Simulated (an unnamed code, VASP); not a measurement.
## Two plane-wave programs on TiAl3

```
CELL_PARAMETERS angstrom
-2.02783 2.09717 4.24176
2.02783 -2.09717 4.24176
2.02783 2.09717 -4.24176
ATOMIC_POSITIONS crystal
Ti 0.00000 0.00000 0.00000
Al 0.50000 0.50000 0.00000
Al 0.75000 0.25000 0.50000
Al 0.25000 0.75000 0.50000
```

Change from the starting cell: normal strain along x +0.0733, normal strain along y +0.1100.

Alike in both runs: task single point; functional LDA; k mesh 14 × 14 × 14; occupations gaussian, width 0.15 eV; no spin polarisation.

|  | VASP | unnamed code |
| --- | --- | --- |
| version | VASP 6.6.1 | unnamed code |
| potentials or method | VASP PAW LDA potentials, release 64 (Ti_sv, Al), cutoff 520 eV | scalar-relativistic, plane waves, PAW |
| valence electrons in the cell | 21 | 21 |

|  | VASP | unnamed code | unnamed code less VASP |
| --- | --- | --- | --- |
| gap on the k mesh at the Fermi level (eV) | none | none | - |
| pressure (GPa) | -13.9 | -14.0 | -0.08 |
| traceless stress, the component that is largest in VASP (GPa) | 7.18 | 7.16 | -0.019 |
| rms of the force components (eV/Å) | 0.011 | 0.011 | +0.0001 |

LDA's correlation is that of Perdew and Zunger in VASP and of Perdew and Wang (1992) in the unnamed code. Atom by atom the forces differ by 0.000 eV/Å (rms over components). A gap of «none» marks a metal or a gap that the smearing closes.

Run times:

- unnamed code: 32 s of wall time on 2 threads of an Arm Neoverse N1, started by `dft run input.yaml --threads 2 --pin off --max-ram 4096MiB --backend cpu --events-out ev --progress --plain --runs-dir out`.

Each time is that of a single run on a host shared with other jobs, which can slow it. A run may also have computed things that aren't shown. The unnamed code was a development build. These times show the scale of the cost.
